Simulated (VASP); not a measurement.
# Si4Ru (P4/mmm) in VASP: further runs

The runs below take Si4Ru through single point, with PBE.

Program: VASP 6.6.1. These are calculated values, not measurements. Logs are shortened: lines on timing, memory, paths and dates and some standing lists are left out, and cuts for length are marked.

## (1) The cell of the first run

Symmetry: P4/mmm, No. 123, tetragonal system. The conventional cell has a = 2.998 Å, b = 2.998 Å, c = 8.201 Å, α = 90.00°, β = 90.00°, γ = 90.00°. Within 3.3 Å of Si (site symmetry 4mm) lie 9 Si at 2.47 to 3.00 Å and 1 Ru at 2.87 Å. Within 3.3 Å of Si (site symmetry 4mm) lie 9 Si at 2.54 to 3.00 Å and 4 Ru at 2.58 Å. Ru (site symmetry 4/mmm) has 10 Si at 2.58 to 2.87 Å and 4 Ru at 3.00 Å within 3.4 Å.

The cell was generated, and may not be a known phase.

## (2) Single point, PBE

INCAR reads:

```
PREC     = Accurate       # precision mode
ENCUT    = 520            # plane-wave cutoff, eV
EDIFF    = 1E-6           # SCF threshold, eV
ISMEAR   = 0              # smearing method
SIGMA    = 0.1            # smearing width, eV
LREAL    = F              # projectors in reciprocal space
LASPH    = T              # aspherical terms in the spheres
NELM     = 80             # most SCF steps
ALGO     = Normal         # electronic algorithm
ISIF     = 2              # what is computed and relaxed
LWAVE    = F              # write WAVECAR
LCHARG   = T              # write CHGCAR
GGA      = PE             # functional
LELF     = T              # ELF
LVHAR    = T            
NBANDS   = 23             # bands
```

KPOINTS reads:

```
regular mesh
0
Gamma
  4 4 4
```

POSCAR reads:

```
Si4Ru
1.0
    2.9983616380      0.0000000000      0.0000000000
    0.0000000000      2.9983616380      0.0000000000
    0.0000000000      0.0000000000      8.2006544568
Si Ru
4 1
Direct
    0.5000000000      0.5000000000      0.8493797033
    0.5000000000      0.5000000000      0.1506202967
    0.0000000000      0.0000000000      0.3201069568
    0.0000000000      0.0000000000      0.6798930432
    0.5000000000      0.5000000000      0.5000000000
```

Potentials or basis: VASP PAW PBE potentials, release 64 (Si, Ru_pv).

Launch:

```console
$ cat potpaw_PBE.64/Si/POTCAR potpaw_PBE.64/Ru_pv/POTCAR > POTCAR
$ mpirun -np 1 vasp_std > vasp.out
```

OUTCAR:

```text
PREC = Accurate
   ENCUT = 520
   EDIFF = 1E-6
   ISMEAR = 0
   LREAL = F
   LASPH = T
   NELM = 80
   ISIF = 2
   GGA = PE

 ion  position               nearest neighbor table
   1  0.500  0.500  0.849-   2 2.47   4 2.54   4 2.54   4 2.54   4 2.54   5 2.87
   2  0.500  0.500  0.151-   1 2.47   3 2.54   3 2.54   3 2.54   3 2.54   5 2.87
   3  0.000  0.000  0.320-   2 2.54   2 2.54   2 2.54   2 2.54   5 2.58   5 2.58   5 2.58   5 2.58
                             4 2.95
   4  0.000  0.000  0.680-   1 2.54   1 2.54   1 2.54   1 2.54   5 2.58   5 2.58   5 2.58   5 2.58
                             3 2.95
   5  0.500  0.500  0.500-   3 2.58   4 2.58   3 2.58   4 2.58   3 2.58   4 2.58   3 2.58   4 2.58
                             1 2.87   2 2.87

  LATTYP: Found a simple tetragonal cell.
 ALAT       =     2.9983616380
 C/A-ratio  =     2.7350451503

  Lattice vectors:

 A1 = (   2.9983616380,   0.0000000000,   0.0000000000)
 A2 = (   0.0000000000,   2.9983616380,   0.0000000000)
 A3 = (   0.0000000000,   0.0000000000,   8.2006544568)

Analysis of symmetry for initial positions (statically):
=====================================================================
 Subroutine PRICEL returns:
 Original cell was already a primitive cell.

 Routine SETGRP: Setting up the symmetry group for a
 simple tetragonal supercell.

 Subroutine GETGRP returns: Found 16 space group operations
 (whereof 16 operations were pure point group operations)
 out of a pool of 16 trial point group operations.

The static configuration has the point symmetry D_4h.

Analysis of symmetry for dynamics (positions and initial velocities):
=====================================================================
 Subroutine PRICEL returns:
 Original cell was already a primitive cell.

 Routine SETGRP: Setting up the symmetry group for a
 simple tetragonal supercell.

 Subroutine GETGRP returns: Found 16 space group operations
 (whereof 16 operations were pure point group operations)
 out of a pool of 16 trial point group operations.

The dynamic configuration has the point symmetry D_4h.

 Subroutine INISYM returns: Found 16 space group operations
 (whereof 16 operations are pure point group operations),
 and found     1 'primitive' translations

[... 92 lines left out ...]
   NELM   =     80;   NELMIN=  2; NELMDL= -5     # of ELM steps
   EDIFF  = 0.1E-05   stopping-criterion for ELM
   LREAL  =      F    real-space projection
   EDIFFG = 0.1E-04   stopping-criterion for IOM
   NSW    =      0    number of steps for IOM
   IBRION =     -1    ionic relax: 0-MD 1-quasi-New 2-CG
   NFREE  =      0    steps in history (QN), initial steepest desc. (CG)
   ISIF   =      2    stress and relaxation
   ISYM   =      2    0-nonsym 1-usesym 2-fastsym
   POTIM  = 0.5000    time-step for ionic-motion
   TEBEG  =    0.0;   TEEND  =   0.0 temperature during run
   PSTRESS=    0.0 pullay stress
   NELECT =      30.0000    total number of electrons
   NUPDOWN=      -1.0000    fix difference up-down
   EMIN   =  10.00;   EMAX   =-10.00  energy-range for DOS
   EFERMI =   0.00;   METHOD = LEGACY
   ISMEAR =     0;   SIGMA  =   0.10  broadening in eV -4-tet -1-fermi 0-gaus
   EFERMI_NEDOS =   21; number of points for ismear=-14 and -15
   IALGO  =     38    algorithm
   IMIX   =      4    mixing-type and parameters
     AMIX     =   0.40;   BMIX     =  1.00
     AMIX_MAG =   1.60;   BMIX_MAG =  1.00
  volume/ion in A,a.u.               =      14.75        99.50
  Fermi-wavevector in a.u.,A,eV,Ry     =   1.213137  2.292496 20.023703  1.471701
  Thomas-Fermi vector in A             =   2.348598
   LORBIT       =      0    0 simple, 1 ext, 2 COOP (PROOUT), +10 PAW based schemes
   GGA     = PE    functional components
   LHFCALC =     F    Hartree Fock is set to
   AEXX    =    0.0000 exact exchange contribution
   IVDW    =     0    specifies the selected vdW correction
   LEPSILON=     F    determine dielectric tensor
   LRPA    =     F    only Hartree local field effects (RPA)
 non-spin polarized calculation
 Gauss-broadening in eV      SIGMA  =   0.10
  energy-cutoff  :      520.00
  volume of cell :       73.73
 maximum number of plane-waves:      2014
 NGX is ok and might be reduce to    24

 number of electron      30.0000000 magnetization

 Free energy of the ion-electron system (eV)
  ---------------------------------------------------
  ext. energy  EPLUGINS =         0.00000000
  ---------------------------------------------------
  free energy    TOTEN  =       -30.66305748 eV

  energy without entropy =      -30.65326553  energy(sigma->0) =      -30.65816150

 E-fermi :  10.1914     XC(G=0): -11.4541

 val. band max:       10.1770814240   @ k =   0.5000   0.2500   0.2500
 cond. band min:      10.2833388080   @ k =   0.5000   0.0000   0.0000
 fundamental gap:      0.1062573840
 Fermi energy:        10.1914294175

 k-point     1 :       0.0000    0.0000    0.0000
  band No.  band energies     occupation
      1     -32.8013      2.00000
      2     -32.7623      2.00000
      3     -32.7623      2.00000
      4      -3.5564      2.00000
      5      -2.3748      2.00000
      6       0.3413      2.00000
[... 457 lines left out ...]
     22      12.9708      0.00000
     23      14.5820      0.00000

------------------------ aborting loop because EDIFF is reached ----------------------------------------

  FORCE on cell =-STRESS in cart. coord.  units (eV):
  Direction    XX          YY          ZZ          XY          YZ          ZX
  --------------------------------------------------------------------------------------
  -------------------------------------------------------------------------------------
  Total        0.0142655      0.0142655     -0.1281561      0.0000000      0.0000000      0.0000000
  in kB        0.3100136      0.3100136     -2.7850510      0.0000000      0.0000000      0.0000000
  external PRESSURE =      -0.7216746 kB  Pullay stress =       0.0000000 kB

 VOLUME and BASIS-vectors are now :
 -----------------------------------------------------------------------------
  energy-cutoff  :      520.00
  volume of cell :       73.73
      direct lattice vectors                 reciprocal lattice vectors
     2.998361638  0.000000000  0.000000000     0.333515473  0.000000000  0.000000000
     0.000000000  2.998361638  0.000000000     0.000000000  0.333515473  0.000000000
     0.000000000  0.000000000  8.200654457     0.000000000  0.000000000  0.121941487

 POSITION                                       TOTAL-FORCE (eV/Angst)
 -----------------------------------------------------------------------------------
      1.49918      1.49918      6.96547         0.000000     -0.000000      0.004299
      1.49918      1.49918      1.23519        -0.000000      0.000000     -0.004299
      0.00000      0.00000      2.62509        -0.000000     -0.000000      0.031826
      0.00000      0.00000      5.57557         0.000000      0.000000     -0.031826
      1.49918      1.49918      4.10033        -0.000000      0.000000     -0.000000
 -----------------------------------------------------------------------------------
    total drift:                                0.000000      0.000000     -0.000000

  FREE ENERGIE OF THE ION-ELECTRON SYSTEM (eV)
  ---------------------------------------------------
  free  energy   TOTEN  =       -30.6630574817 eV

  energy  without entropy=      -30.6532655273  energy(sigma->0) =      -30.65816150
```

Wall time 16 s (1 thread of AMD EPYC 9R45 (Zen 5), shared host); peak memory 0.16 GiB.

Results:

| Item | Value |
| --- | --- |
| Free energy | -30.6631 eV |
| Pressure | -0.1 GPa |
| Largest force | 0.032 eV/Å |
| Band gap on the k mesh | zero (bands 15 and 16 overlap by 2.52 eV) |

Forces on the atoms (eV/Å):
```
Si   0.000  0.000  0.004
Si   0.000  0.000 -0.004
Si   0.000  0.000  0.032
Si   0.000  0.000 -0.032
Ru   0.000  0.000  0.000
```

Caveat: the k points lie up to 0.52 Å⁻¹ apart, too coarse for converged energies and pressures of a metal.

## (3) Single point, PBE

This run uses another cell than the first one, of 14.82 Å³/atom.

INCAR reads:

```
SYSTEM = Si4Ru
PREC = Accurate
ENCUT = 520
EDIFF = 1E-6
ISMEAR = 0
SIGMA = 0.1
LREAL = .False.
LASPH = .True.
NELM = 60
ALGO = Normal
ISIF = 2
LWAVE = .False.
LCHARG = .True.
GGA = PE
LELF = .True.
LVHAR = .True.
NBANDS = 23
```

KPOINTS reads:

```
regular mesh
0
Gamma
  6 6 2
  0 0 0
```

POSCAR reads:

```
Si4Ru
1.0
    3.0071955711      0.0000000000      0.0000000000
    0.0000000000      3.0071955711      0.0000000000
    0.0000000000      0.0000000000      8.1919992716
Si Ru
4 1
Direct
    0.5000000000      0.5000000000      0.8482284175
    0.5000000000      0.5000000000      0.1517715825
    0.0000000000      0.0000000000      0.3214988750
    0.0000000000      0.0000000000      0.6785011250
    0.5000000000      0.5000000000      0.5000000000
```

Potentials or basis: VASP PAW PBE potentials, release 64 (Si, Ru_pv).

Launch:

```console
$ cat potpaw_PBE.64/Si/POTCAR potpaw_PBE.64/Ru_pv/POTCAR > POTCAR
$ mpirun -np 1 vasp_std > vasp.out
```

Wall time 19 s (1 thread of AMD EPYC 9R45 (Zen 5), shared host); peak memory 0.16 GiB.

It converged, with:

```yaml
Free_energy: -30.3535 eV
Pressure: 0.0 GPa
Largest_force: 0.016 eV/Å
Band_gap_on_the_k_mesh: zero (bands 15 and 16 overlap by 2.83 eV)
```

Forces in eV/Å, atoms in the order of the input:
```
Si   0.000  0.000 -0.016
Si   0.000  0.000  0.016
Si   0.000  0.000  0.005
Si   0.000  0.000 -0.005
Ru   0.000  0.000  0.000
```

Stress tensor (GPa, compression positive):
```
-0.09  0.00  0.00
 0.00 -0.09  0.00
 0.00  0.00  0.19
```

Levels at points of the mesh, in eV from the Fermi level:
```tsv
k point	band 13	band 14	band 15	band 16	band 17	band 18
(0.00, 0.00, 0.00)	-0.99	0.65	0.65	2.58	2.58	3.79
(0.50, 0.00, 0.00)	-1.81	-0.46	0.10	0.56	2.17	3.07
(0.50, 0.50, 0.00)	-3.20	-1.89	-1.89	-1.12	-1.12	0.35
(0.00, 0.00, 0.50)	-0.79	0.92	0.92	1.97	1.97	2.75
(0.50, 0.00, 0.50)	-1.93	-1.82	0.56	0.94	3.42	4.32
(0.50, 0.50, 0.50)	-2.84	-2.84	-1.67	-0.38	0.31	0.31
```

Caveat: the k points lie up to 0.38 Å⁻¹ apart, too coarse for converged energies and pressures of a metal.

The gap in the log of VASP goes by the Fermi energy; the results here count the filled bands.